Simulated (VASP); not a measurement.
# Si (P6_3/mmc) in VASP: further runs

Si is run at these levels: LDA; tasks: single point.

Program: VASP 6.6.1. These are calculated values, not measurements. Logs are shortened: lines on timing, memory, paths and dates and some standing lists are left out, and cuts for length are marked.

**1. The cell of the first run**

Symmetry: P6_3/mmc, No. 194, hexagonal system. Conventional cell: a = 3.854 Å, b = 3.854 Å, c = 6.120 Å, α = 90.00°, β = 90.00°, γ = 120.00°. Within 2.9 Å of Si (site symmetry 3m) lie 4 Si at 2.23 to 2.37 Å.

This isn't the form of Si at room conditions, which is diamond.

**2. Single point, LDA**

Input file INCAR:

```
SYSTEM = Si
ALGO     = Normal         ! electronic algorithm
EDIFF    = 1E-6           ! SCF threshold, eV
ENCUT    = 520            ! plane-wave cutoff, eV
ISIF     = 2              ! what is computed and relaxed
ISMEAR   = 0              ! smearing method
LASPH    = .TRUE.         ! aspherical terms in the spheres
LCHARG   = .FALSE.        ! write CHGCAR
LREAL    = .FALSE.        ! projectors in reciprocal space
LWAVE    = .FALSE.        ! write WAVECAR
NBANDS   = 16             ! bands
NELM     = 60             ! most SCF steps
PREC     = Accurate       ! precision mode
SIGMA    = 0.03           ! smearing width, eV
```

Input file KPOINTS:

```
k-points
0
G
  12 12 6
  0 0 0
```

Input file POSCAR:

```
Si
1.0
    3.8537843876      0.0000000000      0.0000000000
   -1.9268921938      3.3374751803      0.0000000000
    0.0000000000      0.0000000000      6.1198096075
Si
4
Direct
    0.3333333333      0.6666666667      0.0678065120
    0.6666666667      0.3333333333      0.5678065120
    0.3333333333      0.6666666667      0.4321934880
    0.6666666667      0.3333333333      0.9321934880
```

Potentials or basis: VASP PAW LDA potentials, release 64 (Si).

Command:

```
$ cat potpaw_LDA.64/Si/POTCAR > POTCAR
$ mpirun -np 1 vasp_std > vasp.out
```

OUTCAR:

```text
SYSTEM = Si
   EDIFF = 1E-6
   ENCUT = 520
   ISIF = 2
   ISMEAR = 0
   LASPH = .TRUE.
   LREAL = .FALSE.
   NELM = 60
   PREC = Accurate

 ion  position               nearest neighbor table
   1  0.333  0.667  0.068-   3 2.23   4 2.37   4 2.37   4 2.37
   2  0.667  0.333  0.568-   4 2.23   3 2.37   3 2.37   3 2.37
   3  0.333  0.667  0.432-   1 2.23   2 2.37   2 2.37   2 2.37
   4  0.667  0.333  0.932-   2 2.23   1 2.37   1 2.37   1 2.37

  LATTYP: Found a hexagonal cell.
 ALAT       =     3.8537843876
 C/A-ratio  =     1.5880000000

  Lattice vectors:

 A1 = (   3.8537843876,   0.0000000000,   0.0000000000)
 A2 = (  -1.9268921938,   3.3374751803,   0.0000000000)
 A3 = (   0.0000000000,   0.0000000000,   6.1198096075)

Analysis of symmetry for initial positions (statically):
=====================================================================
 Subroutine PRICEL returns:
 Original cell was already a primitive cell.

 Routine SETGRP: Setting up the symmetry group for a
 hexagonal supercell.

 Subroutine GETGRP returns: Found 24 space group operations
 (whereof 12 operations were pure point group operations)
 out of a pool of 24 trial point group operations.

The static configuration has the point symmetry D_3d.
 The point group associated with its full space group is D_6h.

Analysis of symmetry for dynamics (positions and initial velocities):
=====================================================================
 Subroutine PRICEL returns:
 Original cell was already a primitive cell.

 Routine SETGRP: Setting up the symmetry group for a
 hexagonal supercell.

 Subroutine GETGRP returns: Found 24 space group operations
 (whereof 12 operations were pure point group operations)
 out of a pool of 24 trial point group operations.

The dynamic configuration has the point symmetry D_3d.
 The point group associated with its full space group is D_6h.

 Subroutine INISYM returns: Found 24 space group operations
 (whereof 12 operations are pure point group operations),
 and found     1 'primitive' translations

----------------------------------------------------------------------------------------

                                     Primitive cell

  volume of cell :      78.7124

  direct lattice vectors                    reciprocal lattice vectors
     3.853784388  0.000000000  0.000000000     0.259485197  0.149813848  0.000000000
    -1.926892194  3.337475180  0.000000000     0.000000000  0.299627696  0.000000000
     0.000000000  0.000000000  6.119809607     0.000000000  0.000000000  0.163403776

  length of vectors
     3.853784388  3.853784388  6.119809607     0.299627696  0.299627696  0.163403776

  position of ions in fractional coordinates (direct lattice)
     0.333333333  0.666666667  0.067806512
     0.666666667  0.333333333  0.567806512
     0.333333333  0.666666667  0.432193488
     0.666666667  0.333333333  0.932193488

  ion indices of the primitive-cell ions
   primitive index   ion index
                 1           1
                 2           2
                 3           3
                 4           4

----------------------------------------------------------------------------------------

 KPOINTS: k-points

Automatic generation of k-mesh.
 Grid dimensions read from file:
 generate k-points for:   12   12    6

 Generating k-lattice:

  Cartesian coordinates                     Fractional coordinates (reciprocal lattice)
     0.021623766  0.012484487  0.000000000     0.083333333  0.000000000  0.000000000
     0.000000000  0.024968975  0.000000000     0.000000000  0.083333333  0.000000000
     0.000000000  0.000000000  0.027233963     0.000000000  0.000000000  0.166666667

  Length of vectors
     0.024968975  0.024968975  0.027233963

  Shift w.r.t. Gamma in fractional coordinates (k-lattice)
     0.000000000  0.000000000  0.000000000

 Subroutine IBZKPT returns following result:
 ===========================================

 Found     76 irreducible k-points:

 Following reciprocal coordinates:
            Coordinates               Weight
  0.000000  0.000000  0.000000      1.000000
  0.083333  0.000000  0.000000      6.000000
  0.166667  0.000000  0.000000      6.000000
  0.250000  0.000000  0.000000      6.000000
  0.333333  0.000000  0.000000      6.000000
  0.416667  0.000000  0.000000      6.000000
[... 16 lines left out ...]
  0.250000  0.000000  0.166667     12.000000
  0.333333  0.000000  0.166667     12.000000
 [... further k-points ...]
   k-points           NKPTS =     76   k-points in BZ     NKDIM =     76   number of bands    NBANDS=     16
   number of dos      NEDOS =    301   number of ions     NIONS =      4
   total plane-waves  NPLWV =  43200
   dimension x,y,z NGX =    30 NGY =   30 NGZ =   48
   dimension x,y,z NGXF=    60 NGYF=   60 NGZF=   96
   ions per type =               4
   NGX,Y,Z   is equivalent  to a cutoff of  12.94, 12.94, 13.04 a.u.
   NGXF,Y,Z  is equivalent  to a cutoff of  25.88, 25.88, 26.08 a.u.
 SYSTEM =  Si
   PREC   = accura    normal or accurate (medium, high low for compatibility)
   ISTART =      0    job   : 0-new  1-cont  2-samecut
   ICHARG =      2    charge: 1-file 2-atom 10-const
   ISPIN  =      1    spin polarized calculation?
   LNONCOLLINEAR =      F non collinear calculations
   LSORBIT =      F    spin-orbit coupling
   LASPH  =      T    aspherical Exc in radial PAW
   ENCUT  =  520.0 eV  38.22 Ry    6.18 a.u.   7.17  7.17 11.38*2*pi/ulx,y,z
   NELM   =     60;   NELMIN=  2; NELMDL= -5     # of ELM steps
   EDIFF  = 0.1E-05   stopping-criterion for ELM
   LREAL  =      F    real-space projection
   EDIFFG = 0.1E-04   stopping-criterion for IOM
   NSW    =      0    number of steps for IOM
   IBRION =     -1    ionic relax: 0-MD 1-quasi-New 2-CG
   NFREE  =      0    steps in history (QN), initial steepest desc. (CG)
   ISIF   =      2    stress and relaxation
   ISYM   =      2    0-nonsym 1-usesym 2-fastsym
   POTIM  = 0.5000    time-step for ionic-motion
   TEBEG  =    0.0;   TEEND  =   0.0 temperature during run
   PSTRESS=    0.0 pullay stress
   NELECT =      16.0000    total number of electrons
   NUPDOWN=      -1.0000    fix difference up-down
   EMIN   =  10.00;   EMAX   =-10.00  energy-range for DOS
   EFERMI =   0.00;   METHOD = LEGACY
   ISMEAR =     0;   SIGMA  =   0.03  broadening in eV -4-tet -1-fermi 0-gaus
   EFERMI_NEDOS =   21; number of points for ismear=-14 and -15
   IALGO  =     38    algorithm
   IMIX   =      4    mixing-type and parameters
     AMIX     =   0.40;   BMIX     =  1.00
     AMIX_MAG =   1.60;   BMIX_MAG =  1.00
  volume/ion in A,a.u.               =      19.68       132.79
  Fermi-wavevector in a.u.,A,eV,Ry     =   0.962573  1.818999 12.606436  0.926547
  Thomas-Fermi vector in A             =   2.092044
   LORBIT       =      0    0 simple, 1 ext, 2 COOP (PROOUT), +10 PAW based schemes
   GGA     = CA    functional components
   LHFCALC =     F    Hartree Fock is set to
   AEXX    =    0.0000 exact exchange contribution
   IVDW    =     0    specifies the selected vdW correction
   LEPSILON=     F    determine dielectric tensor
   LRPA    =     F    only Hartree local field effects (RPA)
 non-spin polarized calculation
 Gauss-broadening in eV      SIGMA  =   0.03
  energy-cutoff  :      520.00
  volume of cell :       78.71
 maximum number of plane-waves:      2139
 NGX is ok and might be reduce to    30

 number of electron      16.0000001 magnetization

 Free energy of the ion-electron system (eV)
  ---------------------------------------------------
  ext. energy  EPLUGINS =         0.00000000
  ---------------------------------------------------
  free energy    TOTEN  =       -23.61971767 eV

  energy without entropy =      -23.61962758  energy(sigma->0) =      -23.61967262

 E-fermi :   6.3780     XC(G=0):  -9.6639

 val. band max:        6.2433994598   @ k =   0.0833   0.0000   0.0000
 cond. band min:       6.3780164949   @ k =   0.5000   0.0000   0.0000
 fundamental gap:      0.1346170352
 Fermi energy:         6.3779777729

 k-point     1 :       0.0000    0.0000    0.0000
  band No.  band energies     occupation
      1      -6.1627      2.00000
      2      -3.4072      2.00000
      3      -1.4631      2.00000
      4       4.4963      2.00000
      5       4.4963      2.00000
      6       5.5720      2.00000
[... 8 lines left out ...]
     15      10.5182      0.00000
     16      11.7935      0.00000

 k-point     2 :       0.0833    0.0000    0.0000
  band No.  band energies     occupation
      1      -6.0839      2.00000
      2      -3.3259      2.00000
      3      -1.4261      2.00000
      4       3.8093      2.00000
      5       4.3292      2.00000
      6       5.4225      2.00000
[... 8 lines left out ...]
     15      10.8232      0.00000
     16      11.3262      0.00000

 k-point     3 :       0.1667    0.0000    0.0000
  band No.  band energies     occupation
      1      -5.8499      2.00000
      2      -3.0840      2.00000
      3      -1.3418      2.00000
      4       2.6515      2.00000
      5       3.9588      2.00000
      6       4.5352      2.00000
[... 8 lines left out ...]
     15      11.6281      0.00000
     16      11.6293      0.00000

 k-point     4 :       0.2500    0.0000    0.0000
  band No.  band energies     occupation
      1      -5.4685      2.00000
      2      -2.6876      2.00000
      3      -1.3201      2.00000
      4       1.6449      2.00000
      5       3.2400      2.00000
      6       3.5686      2.00000
[... 8 lines left out ...]
     15      12.0735      0.00000
     16      12.7583      0.00000
[... 324 lines left out ...]
 k-point    22 :       0.1667    0.0000    0.1667
  band No.  band energies     occupation
      1      -5.7511      2.00000
      2      -3.5683      2.00000
      3      -0.7103      2.00000
      4       2.7660      2.00000
      5       3.8926      2.00000
      6       4.0417      2.00000
[... 8 lines left out ...]
     15      11.3288      0.00000
     16      11.7975      0.00000

 k-point    23 :       0.2500    0.0000    0.1667
  band No.  band energies     occupation
      1      -5.3707      2.00000
      2      -3.1996      2.00000
      3      -0.7272      2.00000
      4       1.8229      2.00000
      5       2.7509      2.00000
      6       3.6528      2.00000
[... 8 lines left out ...]
     15      12.1890      0.00000
     16      12.5141      0.00000

 k-point    24 :       0.3333    0.0000    0.1667
  band No.  band energies     occupation
      1      -4.8649      2.00000
      2      -2.7428      2.00000
      3      -1.0626      2.00000
      4       1.4116      2.00000
      5       1.6234      2.00000
      6       3.3386      2.00000
[... 8 lines left out ...]
     15      13.1458      0.00000
     16      13.1928      0.00000

 [... further k-points ...]
[... 5 lines left out ...]
  --------------------------------------------------------------------------------------
  -------------------------------------------------------------------------------------
  Total       -2.0654209     -2.0654209      5.4152787      0.0000000      0.0000000     -0.0000000
  in kB      -42.0412646    -42.0412646    110.2270100      0.0000000      0.0000000     -0.0000000
  external PRESSURE =       8.7148269 kB  Pullay stress =       0.0000000 kB

 VOLUME and BASIS-vectors are now :
 -----------------------------------------------------------------------------
  energy-cutoff  :      520.00
  volume of cell :       78.71
      direct lattice vectors                 reciprocal lattice vectors
     3.853784388  0.000000000  0.000000000     0.259485197  0.149813848  0.000000000
    -1.926892194  3.337475180  0.000000000     0.000000000  0.299627696  0.000000000
     0.000000000  0.000000000  6.119809607     0.000000000  0.000000000  0.163403776

 POSITION                                       TOTAL-FORCE (eV/Angst)
 -----------------------------------------------------------------------------------
     -0.00000      2.22498      0.41496         0.000000      0.000000     -1.485098
      1.92689      1.11249      3.47487        -0.000000      0.000000     -1.485098
     -0.00000      2.22498      2.64494         0.000000     -0.000000      1.485098
      1.92689      1.11249      5.70485        -0.000000     -0.000000      1.485098
 -----------------------------------------------------------------------------------
    total drift:                                0.000000     -0.000000      0.000000

  FREE ENERGIE OF THE ION-ELECTRON SYSTEM (eV)
  ---------------------------------------------------
  free  energy   TOTEN  =       -23.6197176671 eV

  energy  without entropy=      -23.6196275770  energy(sigma->0) =      -23.61967262
```

It took 40 s on 1 thread of AMD EPYC 9R45 (Zen 5), shared host; peak memory 0.17 GiB.

What came out:

```yaml
Free_energy: -23.6197 eV
Pressure: 0.9 GPa
Largest_force: 1.485 eV/Å
Band_gap_on_the_k_mesh: zero (bands 8 and 9 overlap by 0.01 eV)
```

Forces in eV/Å, atoms in the order of the input:
```
Si   0.000  0.000 -1.485
Si   0.000  0.000 -1.485
Si   0.000  0.000  1.485
Si   0.000  0.000  1.485
```

Stress tensor (GPa, compression positive):
```
-4.20  0.00  0.00
 0.00 -4.20  0.00
 0.00  0.00 11.02
```

Caveat: the stress differs along the axes, from -4 to 11 GPa; semilocal functionals underestimate gaps, and a narrow one can read as zero; forces of over 1 eV/Å act on the atoms, so gaps and moduli don't describe the material at rest.

**3. Single point, LDA**

Input file INCAR:

```
PREC = Accurate
ENCUT = 520
EDIFF = 1E-7
ISMEAR = 0
SIGMA = 0.03
LREAL = False
LASPH = True
NELM = 80
ALGO = Normal
ISIF = 2
LWAVE = False
LCHARG = False
GGA = CA
NBANDS = 16
```

Input file KPOINTS:

```
regular mesh
0
Gamma
  12 12 6
```

Input file POSCAR:

```
Si
1.0
    3.7522730523      0.0000000000      0.0000000000
   -1.8761365262      3.2495637852      0.0000000000
    0.0000000000      0.0000000000      6.4554105591
Si
4
Direct
    0.3333333333      0.6666666667      0.0487246481
    0.6666666667      0.3333333333      0.5487246481
    0.3333333333      0.6666666667      0.4512753519
    0.6666666667      0.3333333333      0.9512753519
```

Potentials or basis: VASP PAW LDA potentials, release 64 (Si).

Command:

```
$ cat potpaw_LDA.64/Si/POTCAR > POTCAR
$ mpirun -np 1 vasp_std > vasp.out
```

Run time: 46 s. Hardware: 1 thread of AMD EPYC 9R45 (Zen 5), shared host; peak memory 0.16 GiB.

The run converged. Its results:

- Free energy: -23.2773 eV
- Pressure: 2.6 GPa
- Largest force: 1.915 eV/Å
- Band gap on the k mesh: zero (bands 8 and 9 overlap by 0.37 eV)

Forces in eV/Å, atoms in the order of the input:
```
Si   0.000  0.000  1.915
Si   0.000  0.000  1.915
Si   0.000  0.000 -1.915
Si   0.000  0.000 -1.915
```

Stress tensor (GPa, compression positive):
```
 8.28  0.00  0.00
 0.00  8.28  0.00
 0.00  0.00 -8.70
```

Levels at points of the mesh, in eV from the Fermi level:
| k point | band 4 | band 5 | band 6 | band 7 | band 8 | band 9 | band 10 | band 11 | band 12 | band 13 |
| --- | --- | --- | --- | --- | --- | --- | --- | --- | --- | --- |
| (0.00, 0.00, 0.00) | -1.90 | -1.90 | -0.80 | -0.80 | 0.28 | 0.89 | 0.93 | 1.94 | 1.94 | 3.48 |
| (0.50, 0.00, 0.00) | -6.88 | -4.55 | -3.51 | -2.82 | -2.29 | -0.08 | 1.68 | 3.04 | 3.27 | 3.60 |
| (0.00, 0.00, 0.50) | -4.32 | -1.43 | -1.43 | -1.43 | -1.43 | 1.60 | 1.60 | 2.62 | 2.62 | 2.62 |
| (0.50, 0.00, 0.50) | -7.89 | -2.99 | -2.99 | -2.46 | -2.46 | 0.55 | 0.55 | 0.81 | 0.81 | 5.77 |

Caveat: the stress differs along the axes, from -9 to 8 GPa; semilocal functionals underestimate gaps, and a narrow one can read as zero; forces of over 1 eV/Å act on the atoms, so gaps and moduli don't describe the material at rest.

The gap in the log of VASP goes by the Fermi energy; the results here count the filled bands.